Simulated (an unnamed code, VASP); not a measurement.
## Lu3Si: VASP beside the unnamed code

```
Lu Si
1.0
     4.50190    0.00000    0.00000
     0.00000    4.50190    0.00000
     0.00000    0.00000    4.50190
Lu Si
3 1
Direct
  0.00000 0.50000 0.50000
  0.50000 0.50000 0.00000
  0.50000 0.00000 0.50000
  0.00000 0.00000 0.00000
```

Alike in both runs: task single point; functional PBEsol; k mesh 8 × 8 × 8; occupations gaussian, width 0.05 eV; no spin polarisation.

|  | VASP | unnamed code |
| --- | --- | --- |
| version | VASP 6.6.1 | unnamed code |
| potentials or method | VASP PAW PBE potentials, release 64 (Lu, Si) | scalar-relativistic, plane waves, PAW |
| plane-wave cutoff (eV) | 520 | 420 |
| valence electrons in the cell | 79 | 79 |

VASP gave:

* gap on the k mesh at the Fermi level (eV): none
* pressure (GPa): -2.5

Q: Estimate the unnamed code's values.

A: gap on the k mesh at the Fermi level (eV): none; pressure (GPa): -2.6.

VASP's potentials were made for PBE, not for PBEsol. A gap of «none» marks a metal or a gap that the smearing closes. With one functional, cell and mesh, what is left measures potentials, basis and numerics.

Spin-orbit coupling is off throughout.
